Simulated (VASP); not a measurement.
## TiAg: single point with LDA

The system is TiAg.

```
Ti Ag
1.0
     2.90381    0.00000    0.00000
     0.00000    2.90381    0.00000
     0.00000    0.00000    8.13270
Ti Ag
2 2
Direct
  0.00000 0.50000 0.88349
  0.50000 0.00000 0.11651
  0.00000 0.50000 0.37325
  0.50000 0.00000 0.62675
```

```
Program             : VASP 6.6.1
Task                : single point
Functional          : LDA
Potentials or basis : VASP PAW LDA potentials, release 64 (Ti_sv, Ag)
Cutoff              : 500 eV
k mesh              : 6 × 6 × 3, shifted
Occupations         : fermi-dirac, width 0.1 eV
Spin                : no spin polarisation
```

```json
{
 "Pressure": "-8.0 GPa",
 "Largest force": "0.115 eV/Å",
 "Band gap on the k mesh": "zero (bands 23 and 24 overlap by 0.09 eV)"
}
```

Forces on the atoms (eV/Å):
```
Ti   0.000  0.000  0.115
Ti   0.000  0.000 -0.115
Ag   0.000  0.000 -0.023
Ag   0.000  0.000  0.023
```

Stress tensor (GPa, compression positive):
```
-8.42  0.00  0.00
 0.00 -8.42  0.00
 0.00  0.00 -7.15
```

Levels at points of the mesh, in eV from the Fermi level:
| k point | band 21 | band 22 | band 23 | band 24 | band 25 | band 26 |
| --- | --- | --- | --- | --- | --- | --- |
| (0.08, 0.08, 0.17) | -2.80 | -1.38 | -0.94 | 0.25 | 1.03 | 1.04 |

Wall time 22 s on 1 thread of Intel Xeon 8481C, on a shared host, peak memory 0.16 GiB.

Caveat: the k points lie up to 0.36 Å⁻¹ apart.
